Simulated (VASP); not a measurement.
# H18SO8 in VASP: further runs

H18SO8 is run at these levels: PBE+D3(BJ); tasks: single point.

Program: VASP 6.6.1. These are calculated values, not measurements. Logs are shortened: lines on timing, memory, paths and dates and some standing lists are left out, and cuts for length are marked.

**1. The cell of the first run**

The cell holds an amorphous packing of atoms, 27 atoms: a = 6.694 Å, b = 6.694 Å, c = 6.694 Å, α = 90.00°, β = 90.00°, γ = 90.00°.

**2. Single point, PBE+D3(BJ)**

Contents of INCAR:

```
ALGO = Normal
EDIFF = 1E-6
ENCUT = 520
GGA = PE
ISIF = 2
ISMEAR = -1
IVDW = 12
LASPH = True
LCHARG = False
LREAL = Auto
LWAVE = False
NBANDS = 55
NELM = 60
PREC = Accurate
SIGMA = 0.05
```

Contents of KPOINTS:

```
k-points
0
Gamma
  1 1 1
```

Contents of POSCAR:

```
H18SO8
1.0
    6.6943300000      0.0000000000      0.0000000000
    0.0000000000      6.6943300000      0.0000000000
    0.0000000000      0.0000000000      6.6943300000
O H S
8 18 1
Direct
    0.3882688783      0.6067970955      0.2985212859
    0.6480708301      0.8862425366      0.1029378594
    1.0090778315      0.6877760732      0.2701241200
    0.8881396645      0.7074195625      0.8134197149
    0.8683617330      0.0282776618      0.4811086397
    0.6365536208      0.4261068695      0.6903603497
    0.3935419975      0.8000950058      0.6527314907
    0.5222031182      0.2573819934      0.0959468685
    0.4990790714      0.6844299579      0.2393368717
    0.3964250343      0.4728628556      0.2393518097
    0.7668429850      0.8885728669      0.1903700594
    0.7063141494      0.8444160954     -0.0312802028
    1.1489125872      0.6531646931      0.2641937281
    0.9631583743      0.6535680195      0.1312304592
    0.9140869960      0.8280589693      0.7342930510
    0.7981231878      0.6226164530      0.7394616041
    0.9420360215      0.1423891562      0.4410150082
    0.9461738516     -0.0718369127      0.4222379237
    0.5107456609      0.5074144836      0.6472940533
    0.6671466749      0.3345816534      0.5876614986
    0.2746951525      0.8127923183      0.7402234428
    0.3386298554      0.7291991880      0.5330779929
    0.5960716009      0.3153116145     -0.0247074763
    0.5995969724      0.1309914510      0.1173978576
    0.0532988365      0.3352239881      1.0066578732
    0.2963552738      0.1489170686      1.0174431198
    0.0894787081      0.1344421324      0.9713294684
```

Potentials or basis: VASP PAW PBE potentials, release 64 (O, H, S).

On the command line:

```console
> cat potpaw_PBE.64/O/POTCAR potpaw_PBE.64/H/POTCAR potpaw_PBE.64/S/POTCAR > POTCAR
> mpirun -np 1 vasp_gam > vasp.out
```

OUTCAR:

```text
EDIFF = 1E-6
   ENCUT = 520
   GGA = PE
   ISIF = 2
   ISMEAR = -1
   IVDW = 12
   LASPH = True
   LREAL = Auto
   NELM = 60
   PREC = Accurate
 IVDW          = 12

 ion  position               nearest neighbor table
   1  0.388  0.607  0.299-  10 0.98   9 0.99
   2  0.648  0.886  0.103-  11 0.99  12 1.02
   3  0.009  0.688  0.270-  13 0.97  14 1.01
   4  0.888  0.707  0.813-  16 0.96  15 0.98
   5  0.868  0.028  0.481-  18 0.94  17 0.95
   6  0.637  0.426  0.690-  20 0.94  19 1.04
   7  0.394  0.800  0.653-  21 0.99  22 1.00
   8  0.522  0.257  0.096-  24 1.00  23 1.02
   9  0.499  0.684  0.239-   1 0.99
  10  0.396  0.473  0.239-   1 0.98
  11  0.767  0.889  0.190-   2 0.99
  12  0.706  0.844  0.969-   2 1.02
  13  0.149  0.653  0.264-   3 0.97
  14  0.963  0.654  0.131-   3 1.01
[... 10 lines left out ...]
  25  0.053  0.335  0.007-  27 1.39
  26  0.296  0.149  0.017-  27 1.42
  27  0.089  0.134  0.971-  25 1.39  26 1.42

  LATTYP: Found a simple cubic cell.
 ALAT       =     6.6943300000

  Lattice vectors:

 A1 = (   6.6943300000,   0.0000000000,   0.0000000000)
 A2 = (   0.0000000000,   6.6943300000,   0.0000000000)
 A3 = (   0.0000000000,   0.0000000000,   6.6943300000)

Analysis of symmetry for initial positions (statically):
=====================================================================
 Subroutine PRICEL returns:
 Original cell was already a primitive cell.

 Routine SETGRP: Setting up the symmetry group for a
 simple cubic supercell.

 Subroutine GETGRP returns: Found  1 space group operations
 (whereof  1 operations were pure point group operations)
 out of a pool of 48 trial point group operations.

The static configuration has the point symmetry C_1 .

Analysis of symmetry for dynamics (positions and initial velocities):
=====================================================================
 Subroutine PRICEL returns:
 Original cell was already a primitive cell.

 Routine SETGRP: Setting up the symmetry group for a
 simple cubic supercell.

 Subroutine GETGRP returns: Found  1 space group operations
 (whereof  1 operations were pure point group operations)
 out of a pool of 48 trial point group operations.

The dynamic configuration has the point symmetry C_1 .

 Subroutine INISYM returns: Found  1 space group operations
 (whereof  1 operations are pure point group operations),
 and found     1 'primitive' translations

----------------------------------------------------------------------------------------

                                     Primitive cell

  volume of cell :     300.0001

  direct lattice vectors                    reciprocal lattice vectors
     6.694330000  0.000000000  0.000000000     0.149380147  0.000000000  0.000000000
     0.000000000  6.694330000  0.000000000     0.000000000  0.149380147  0.000000000
     0.000000000  0.000000000  6.694330000     0.000000000  0.000000000  0.149380147

  length of vectors
     6.694330000  6.694330000  6.694330000     0.149380147  0.149380147  0.149380147

  position of ions in fractional coordinates (direct lattice)
     0.388268878  0.606797095  0.298521286
     0.648070830  0.886242537  0.102937859
     0.009077832  0.687776073  0.270124120
     0.888139665  0.707419563  0.813419715
     0.868361733  0.028277662  0.481108640
     0.636553621  0.426106870  0.690360350
[... 19 lines left out ...]
     0.296355274  0.148917069  0.017443120
     0.089478708  0.134442132  0.971329468

  ion indices of the primitive-cell ions
   primitive index   ion index
                 1           1
                 2           2
                 3           3
                 4           4
                 5           5
                 6           6
[... 19 lines left out ...]
                26          26
                27          27

----------------------------------------------------------------------------------------

 KPOINTS: k-points

Automatic generation of k-mesh.
 Grid dimensions read from file:
 generate k-points for:    1    1    1

 Generating k-lattice:

  Cartesian coordinates                     Fractional coordinates (reciprocal lattice)
     0.149380147  0.000000000  0.000000000     1.000000000  0.000000000  0.000000000
     0.000000000  0.149380147  0.000000000     0.000000000  1.000000000  0.000000000
     0.000000000  0.000000000  0.149380147     0.000000000  0.000000000  1.000000000

  Length of vectors
     0.149380147  0.149380147  0.149380147

  Shift w.r.t. Gamma in fractional coordinates (k-lattice)
     0.000000000  0.000000000  0.000000000

 Subroutine IBZKPT returns following result:
 ===========================================

 Found      1 irreducible k-points:

 Following reciprocal coordinates:
            Coordinates               Weight
  0.000000  0.000000  0.000000      1.000000
   k-points           NKPTS =      1   k-points in BZ     NKDIM =      1   number of bands    NBANDS=     55
   number of dos      NEDOS =    301   number of ions     NIONS =     27
   total plane-waves  NPLWV = 125000
   dimension x,y,z NGX =    50 NGY =   50 NGZ =   50
   dimension x,y,z NGXF=   100 NGYF=  100 NGZF=  100
   ions per type =               8  18   1
   NGX,Y,Z   is equivalent  to a cutoff of  12.42, 12.42, 12.42 a.u.
   NGXF,Y,Z  is equivalent  to a cutoff of  24.83, 24.83, 24.83 a.u.
 SYSTEM =  unknown system
   PREC   = accura    normal or accurate (medium, high low for compatibility)
   ISTART =      0    job   : 0-new  1-cont  2-samecut
   ICHARG =      2    charge: 1-file 2-atom 10-const
   ISPIN  =      1    spin polarized calculation?
   LNONCOLLINEAR =      F non collinear calculations
   LSORBIT =      F    spin-orbit coupling
   LASPH  =      T    aspherical Exc in radial PAW
   ENCUT  =  520.0 eV  38.22 Ry    6.18 a.u.  12.45 12.45 12.45*2*pi/ulx,y,z
   NELM   =     60;   NELMIN=  2; NELMDL= -5     # of ELM steps
   EDIFF  = 0.1E-05   stopping-criterion for ELM
   LREAL  =      T    real-space projection
   EDIFFG = 0.1E-04   stopping-criterion for IOM
   NSW    =      0    number of steps for IOM
   IBRION =     -1    ionic relax: 0-MD 1-quasi-New 2-CG
   NFREE  =      0    steps in history (QN), initial steepest desc. (CG)
   ISIF   =      2    stress and relaxation
   ISYM   =      2    0-nonsym 1-usesym 2-fastsym
   POTIM  = 0.5000    time-step for ionic-motion
   TEBEG  =    0.0;   TEEND  =   0.0 temperature during run
   PSTRESS=    0.0 pullay stress
   NELECT =      72.0000    total number of electrons
   NUPDOWN=      -1.0000    fix difference up-down
   EMIN   =  10.00;   EMAX   =-10.00  energy-range for DOS
   EFERMI =   0.00;   METHOD = LEGACY
   ISMEAR =    -1;   SIGMA  =   0.05  broadening in eV -4-tet -1-fermi 0-gaus
   EFERMI_NEDOS =   21; number of points for ismear=-14 and -15
   IALGO  =     38    algorithm
   IMIX   =      4    mixing-type and parameters
     AMIX     =   0.40;   BMIX     =  1.00
     AMIX_MAG =   1.60;   BMIX_MAG =  1.00
  volume/ion in A,a.u.               =      11.11        74.98
  Fermi-wavevector in a.u.,A,eV,Ry     =   1.017369  1.922549 14.082573  1.035040
  Thomas-Fermi vector in A             =   2.150766
   LORBIT       =      0    0 simple, 1 ext, 2 COOP (PROOUT), +10 PAW based schemes
   GGA     = PE    functional components
   LHFCALC =     F    Hartree Fock is set to
   AEXX    =    0.0000 exact exchange contribution
   IVDW    =    12    specifies the selected vdW correction
   LEPSILON=     F    determine dielectric tensor
   LRPA    =     F    only Hartree local field effects (RPA)
 non-spin polarized calculation
  energy-cutoff  :      520.00
  volume of cell :      300.00
 maximum number of plane-waves:      4061
 NGX is ok and might be reduce to    50
   NGX = 25   NGY = 25   NGZ = 25

 number of electron      71.9999989 magnetization

 Free energy of the ion-electron system (eV)
  ---------------------------------------------------
  ext. energy  EPLUGINS =         0.00000000
  ---------------------------------------------------
  free energy    TOTEN  =      -127.36116049 eV

  energy without entropy =     -127.36116049  energy(sigma->0) =     -127.36116049

 E-fermi :  -1.2695     XC(G=0):  -6.6638

 val. band max:       -2.5442145336   @ k =   0.0000   0.0000   0.0000
 cond. band min:       1.0360248882   @ k =   0.0000   0.0000   0.0000
 fundamental gap:      3.5802394218
 Fermi energy:        -1.2695394123

 k-point     1 :       0.0000    0.0000    0.0000
  band No.  band energies     occupation
      1     -22.7017      2.00000
      2     -22.5148      2.00000
      3     -22.4020      2.00000
      4     -22.1766      2.00000
      5     -21.9053      2.00000
      6     -21.6681      2.00000
[... 40 lines left out ...]
     47       6.0406      0.00000
     48       6.2302      0.00000
 [bands above 48 left out]

------------------------ aborting loop because EDIFF is reached ----------------------------------------

 Edisp (eV)   -0.98599

 E8    (eV) :    -0.2173

  FORCE on cell =-STRESS in cart. coord.  units (eV):
  Direction    XX          YY          ZZ          XY          YZ          ZX
  --------------------------------------------------------------------------------------
  -------------------------------------------------------------------------------------
  Total       0.51372     0.64324    -2.40687     0.25164     1.91831     0.48484
  in kB       2.74357     3.43529   -12.85411     1.34391    10.24491     2.58932
  external pressure =       -2.23 kB  Pullay stress =        0.00 kB

 VOLUME and BASIS-vectors are now :
 -----------------------------------------------------------------------------
  energy-cutoff  :      520.00
  volume of cell :      300.00
      direct lattice vectors                 reciprocal lattice vectors
     6.694330000  0.000000000  0.000000000     0.149380147  0.000000000  0.000000000
     0.000000000  6.694330000  0.000000000     0.000000000  0.149380147  0.000000000
     0.000000000  0.000000000  6.694330000     0.000000000  0.000000000  0.149380147

 POSITION                                       TOTAL-FORCE (eV/Angst)
 -----------------------------------------------------------------------------------
      2.59920      4.06210      1.99840         0.181850     -0.272145     -0.045638
      4.33840      5.93280      0.68910         0.719321     -0.469559     -0.421339
      0.06077      4.60420      1.80830        -1.804247     -0.254596     -1.360803
      5.94550      4.73570      5.44530         0.812962      1.202087      0.827788
      5.81310      0.18930      3.22070        -1.672349      0.720333      1.252849
      4.26130      2.85250      4.62150        -2.094150      2.164424      0.848576
[... 19 lines left out ...]
      1.98390      0.99690      0.11677        -0.951009      0.239474     -0.190816
      0.59900      0.90000      6.50240         0.573082      0.673709      0.290204
 -----------------------------------------------------------------------------------
    total drift:                               -0.002898     -0.000689     -0.005624

  FREE ENERGIE OF THE ION-ELECTRON SYSTEM (eV)
  ---------------------------------------------------
  free  energy   TOTEN  =      -128.3471474854 eV

  energy  without entropy=     -128.3471474854  energy(sigma->0) =     -128.34714749
```

It took 24 s on 1 thread of Intel Xeon Platinum 8559C (Emerald Rapids), shared host; peak memory 0.32 GiB.

What came out:

- Free energy: -128.3471 eV
- Pressure: -0.2 GPa
- Largest force: 3.129 eV/Å
- Band gap on the k mesh: 3.58 eV
- Dispersion energy per atom: -0.037 eV

Forces on the atoms (eV/Å):
```
O    0.182 -0.272 -0.046
O    0.719 -0.470 -0.421
O   -1.804 -0.255 -1.361
O    0.813  1.202  0.828
O   -1.672  0.720  1.253
O   -2.094  2.164  0.849
O   -1.208 -0.584  0.054
O    1.318  0.899 -1.187
H   -0.188  0.197 -0.210
H    0.479 -0.229 -0.023
H   -0.259  0.015 -0.134
H   -0.266  0.026  0.923
H    1.260  0.054  0.180
H    0.223  0.491  1.057
H   -0.209 -0.147 -0.066
H   -0.611 -0.841 -0.669
H    0.634  1.419 -0.206
H    1.194 -2.311 -1.165
H    1.880 -1.056  0.566
H    0.156 -1.106 -1.214
H    0.712  0.029 -0.355
H    0.520  0.461  0.414
H   -1.134 -0.401  1.014
H   -0.546 -0.081  0.094
H    0.281 -0.837 -0.273
H   -0.951  0.239 -0.191
S    0.573  0.674  0.290
```

Caveat: the k points lie up to 0.94 Å⁻¹ apart.

**3. Single point, PBE+D3(BJ)**

Contents of INCAR:

```
SYSTEM = H18SO8
  PREC = Accurate
  ENCUT = 520
  EDIFF = 1E-7
  ISMEAR = -1
  SIGMA = 0.05
  LREAL = Auto
  LASPH = .TRUE.
  NELM = 80
  ALGO = Normal
  ISIF = 2
  LWAVE = .FALSE.
  LCHARG = .FALSE.
  GGA = PE
  IVDW = 12
  NBANDS = 55
```

Contents of KPOINTS:

```
regular mesh
0
G
  1 1 1
  0 0 0
```

Contents of POSCAR:

```
H18SO8
1.0
    6.6943300000      0.0000000000      0.0000000000
    0.0000000000      6.6943300000      0.0000000000
    0.0000000000      0.0000000000      6.6943300000
O H S
8 18 1
Direct
    0.4168901145      0.5818057968      0.2870787667
    0.6251559155      0.8826723511      0.0624110254
    1.0121998766      0.6566751266      0.2391874915
    0.8857346441      0.7424043930      0.7899520938
    0.9072752613     -0.0385998300      0.4378033351
    0.5984616832      0.4392971365      0.7239559448
    0.4065231323      0.7603897627      0.6836830572
    0.5259077458      0.2754719292      0.0620823891
    0.4975703319      0.6961413614      0.2327193311
    0.4559380849      0.4668278976      0.1997212566
    0.6989646462      0.8884832388      0.1929095219
    0.7151275781      0.8449090499     -0.0546283198
    1.1549176691      0.6297418860      0.2752179830
    1.0113484098      0.6860880775      0.0983967029
    0.8998510680      0.8378134929      0.6747053103
    0.7917297175      0.6490567391      0.7300506548
    0.9957381844      0.0747946396      0.4304090178
    0.9706273817     -0.1679630374      0.3823833005
    0.4716379384      0.5192304532      0.7552809616
    0.5580543535      0.3596625801      0.6040335627
    0.2742619500      0.8094163270      0.6888217342
    0.4097198674      0.6945728699      0.5493604289
    0.5822091232      0.3188369859     -0.0732560241
    0.5644627618      0.1331873391      0.0839217666
   -0.0414679288      0.2653887693      0.9096653437
    0.2235922041      0.2296719761      1.0147393391
    0.0675945166      0.1152169074      0.9902559330
```

Potentials or basis: VASP PAW PBE potentials, release 64 (O, H, S).

On the command line:

```console
> cat potpaw_PBE.64/O/POTCAR potpaw_PBE.64/H/POTCAR potpaw_PBE.64/S/POTCAR > POTCAR
> mpirun -np 1 vasp_gam > vasp.out
```

Run time: 24 s. Hardware: 1 thread of Intel Xeon Platinum 8559C (Emerald Rapids), shared host; peak memory 0.33 GiB.

The run converged. Its results:

* Free energy: -128.4403 eV
* Pressure: 0.2 GPa
* Largest force: 1.763 eV/Å
* Band gap on the k mesh: 3.61 eV
* Dispersion energy per atom: -0.037 eV

Forces in eV/Å, atoms in the order of the input:
```
O    0.242  1.010  0.182
O    0.067  0.057  1.146
O    0.644 -0.543  1.077
O   -0.005  0.551 -0.518
O   -0.633 -1.002  0.856
O   -1.103 -0.497 -0.888
O    0.789 -0.853 -1.114
O    0.239  0.243 -0.257
H   -0.640 -0.734 -0.158
H    0.178 -0.426  0.092
H    0.323  0.088 -1.327
H    0.060 -0.022  0.933
H   -0.146 -0.188 -0.579
H   -0.026  0.209 -0.712
H    0.136  0.200  0.377
H   -0.330 -0.833  0.135
H    0.349  0.064 -0.335
H   -0.226  1.098 -0.586
H    1.204 -0.061 -0.377
H    0.516  0.585  0.830
H   -1.514  0.763  0.485
H    0.187  0.345  0.368
H   -0.449 -0.444  0.968
H   -0.103  0.311 -0.354
H    0.039 -0.157  0.097
H    1.160  0.677  0.129
S   -0.959 -0.441 -0.470
```

Stress tensor (GPa, compression positive):
```
 1.60  0.23 -0.23
 0.23  0.77 -0.38
-0.23 -0.38 -1.78
```

Levels at points of the mesh, in eV from the valence-band top:
```csv
k point,band 32,band 33,band 34,band 35,band 36,band 37,band 38,band 39,band 40,band 41
"(0.00, 0.00, 0.00)",-1.50,-1.41,-1.37,-0.84,0.00,3.61,5.86,6.40,6.67,6.83
```

Caveat: the k points lie up to 0.94 Å⁻¹ apart.

**4. Single point, PBE+D3(BJ)**

Contents of INCAR:

```
SYSTEM = H18SO8
ALGO = Normal ; EDIFF = 1E-6
ENCUT = 520 ; GGA = PE
ISIF = 2 ; ISMEAR = -1
IVDW = 12 ; LASPH = .TRUE.
LCHARG = .FALSE. ; LREAL = Auto
LWAVE = .FALSE. ; NBANDS = 55
NELM = 100 ; PREC = Accurate
SIGMA = 0.05
```

Contents of KPOINTS:

```
k-points
0
G
  1 1 1
  0 0 0
```

Contents of POSCAR:

```
H18SO8
1.0
    6.6943300000      0.0000000000      0.0000000000
    0.0000000000      6.6943300000      0.0000000000
    0.0000000000      0.0000000000      6.6943300000
O H S
8 18 1
Direct
    0.4409851322      0.6040783768      0.3047056240
    0.6286962250      0.8895139618      0.0806204654
    1.0680232376      0.6242745727      0.1609272324
    0.8507199376      0.7559681103      0.8037398814
    0.9329686466     -0.0996066821      0.4082708800
    0.6236322380      0.4684561412      0.7183093752
    0.3403776031      0.7775087275      0.6987704520
    0.4771650038      0.2699149878      0.1060300284
    0.4936565721      0.6983223116      0.2034706983
    0.4749093636      0.4696213064      0.2526765188
    0.7043572695      0.9117417277      0.2057114005
    0.7286763575      0.8351545263     -0.0186426424
    1.2115476829      0.6491911812      0.2112832800
    1.0612115029      0.6864465899      0.0320569796
    0.8567250195      0.8336457868      0.6754820871
    0.7926259984      0.6257235601      0.7751933353
    0.9520444914      0.0346412561      0.3508342134
    0.9676248407     -0.1883683655      0.2964598399
    0.5203508043      0.5700943933      0.7015041087
    0.6202861227      0.3873128453      0.6036302363
    0.2558583159      0.8704082410      0.7749393890
    0.2906190761      0.7584030067      0.5635366049
    0.5181997302      0.3409004337     -0.0159089857
    0.5265799565      0.1337251077      0.1016382521
    0.0044515284      0.1991984261      0.8177965532
    0.2125231353      0.2240702206      1.0332923534
    0.0754668503      0.0795001143      0.9629193661
```

On the command line:

```console
> cat potpaw_PBE.64/O/POTCAR potpaw_PBE.64/H/POTCAR potpaw_PBE.64/S/POTCAR > POTCAR
> mpirun -np 1 vasp_gam > vasp.out
```

It took 27 s on 1 thread of Intel Xeon Platinum 8559C (Emerald Rapids), shared host; peak memory 0.33 GiB.

It converged, with:

- Free energy: -128.7136 eV
- Pressure: 1.4 GPa
- Largest force: 1.690 eV/Å
- Band gap on the k mesh: 4.11 eV
- Dispersion energy per atom: -0.037 eV

Forces in eV/Å, atoms in the order of the input:
```
O   -0.241  0.364  0.154
O   -0.257  0.274  1.209
O    0.942  0.255  1.189
O    0.952  1.346 -0.311
O   -0.540  1.492  0.359
O    0.028 -0.079  1.688
O    0.598 -0.463 -0.079
O   -0.375  1.274  0.137
H    0.483  0.161  0.101
H   -0.235 -0.067 -0.021
H   -0.078 -0.263 -0.322
H   -0.134  0.217 -0.456
H   -1.003 -0.824 -0.298
H   -0.150  0.196 -1.085
H    0.018 -0.786  0.582
H   -0.346 -0.611 -0.567
H    0.060 -0.337  0.303
H    0.475 -1.093 -0.294
H   -0.670  0.619 -0.118
H   -0.065 -0.868 -1.401
H   -0.108  0.020 -0.246
H   -0.203  0.221  0.142
H    0.226 -0.452 -0.119
H    0.547 -0.891 -0.513
H   -0.072  0.040  0.038
H   -0.525 -0.744 -0.389
S    0.674  1.000  0.318
```

Stress tensor (GPa, compression positive):
```
 1.56  0.25 -0.05
 0.25  1.73  1.62
-0.05  1.62  0.76
```

Levels at points of the mesh, in eV from the valence-band top:
```tsv
k point	band 34	band 35	band 36	band 37	band 38	band 39
(0.00, 0.00, 0.00)	-0.58	-0.56	0.00	4.11	6.00	7.10
```

Caveat: the k points lie up to 0.94 Å⁻¹ apart.
